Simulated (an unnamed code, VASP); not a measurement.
**SrScH6 in VASP and in the unnamed code**

```
Sr Sc H
1.0
     4.15614    0.00000    0.00000
     0.00000    4.15614    0.00000
     0.00000    0.00000    4.15614
Sr Sc H
1 1 6
Direct
  0.00000 0.00000 0.00000
  0.50000 0.50000 0.50000
  0.00000 0.50000 0.70571
  0.50000 0.29429 0.00000
  0.70571 0.00000 0.50000
  0.00000 0.50000 0.29429
  0.50000 0.70571 0.00000
  0.29429 0.00000 0.50000
```

Change from the starting cell: species swapped into the AlSiMo6 type (Pm-3, No. 200).

Alike in both runs: functional PBE; k mesh 4 × 4 × 4; occupations gaussian, width 0.1 eV; no spin polarisation.

The unnamed code relaxed the structure, and its values are those at the end. VASP's run is a single point on that final structure, the one shown.

```csv
,VASP,unnamed code
version,VASP 6.6.1,unnamed code
potentials or method,"VASP PAW PBE potentials, release 64 (Sr_sv, Sc_sv, H)","scalar-relativistic, plane waves, PAW"
plane-wave cutoff (eV),520,420
valence electrons in the cell,27,27
```

VASP gave:

| Property | Result |
| --- | --- |
| gap on the k mesh at the Fermi level (eV) | none |
| pressure (GPa) | -0.1 |

Which values does the unnamed code return?

gap on the k mesh at the Fermi level (eV): none; pressure (GPa): -0.2.

A gap of «none» marks a metal or a gap that the smearing closes.

The k mesh is coarse, so the values compare programs but aren't converged.

Run times:

|  | VASP | unnamed code |
| --- | --- | --- |
| wall time | not given | 8.9 s |
| run on | 1 core | 1 thread |
| processor | Intel Xeon Platinum 8488C (Sapphire Rapids) | Arm Neoverse V1 |
| launch command | `mpirun -np 1 vasp_std > vasp.out` | `dft run input.yaml --threads 1 --pin off --max-ram 2048MiB --backend cpu --events-out ev --progress --plain --runs-dir out` |

Each run was timed once on a shared host, so it is rough. The unnamed code's time covers its whole relaxation, of 5 steps. The unnamed code was a development build.
